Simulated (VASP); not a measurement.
**TiPt3: single point with PBE**

TiPt3:

```
CELL_PARAMETERS angstrom
3.98728 0.00000 0.00000
0.00000 3.98728 0.00000
0.00000 0.00000 3.98728
ATOMIC_POSITIONS crystal
Ti 0.00000 0.00000 0.00000
Pt 0.00000 0.50000 0.50000
Pt 0.50000 0.00000 0.50000
Pt 0.50000 0.50000 0.00000
```

```
Program             : VASP 6.6.1
Task                : single point
Functional          : PBE
Potentials or basis : VASP PAW PBE potentials, release 64 (Ti_sv, Pt_sv_GW)
Cutoff              : 570 eV
k mesh              : 10 × 10 × 10
Occupations         : gaussian, width 0.1 eV
Spin                : no spin polarisation
```

```
Pressure               : -7.6 GPa
Band gap on the k mesh : zero (bands 33 and 34 overlap by 1.70 eV)
```

Levels at points of the mesh, in eV from the Fermi level:
| k point | band 31 | band 32 | band 33 | band 34 | band 35 | band 36 |
| --- | --- | --- | --- | --- | --- | --- |
| (0.00, 0.00, 0.00) | -0.01 | -0.01 | 1.24 | 1.24 | 1.63 | 1.63 |
| (0.50, 0.00, 0.00) | -2.38 | -1.29 | -0.17 | -0.17 | -0.01 | 0.45 |
| (0.50, 0.50, 0.00) | -2.19 | -2.12 | -2.06 | 0.20 | 0.20 | 0.36 |
| (0.50, 0.50, 0.50) | -0.54 | -0.54 | -0.46 | -0.46 | -0.46 | 1.06 |

Wall time 2.2 min on 1 thread of Intel(R) Xeon(R) Platinum 8259CL CPU @ 2.50GHz (Skylake/Cascade Lake), on a shared host, peak memory 0.28 GiB.

Caveat: the cell stands under tension; spin-orbit coupling is left out, which moves the levels of the heavy elements.
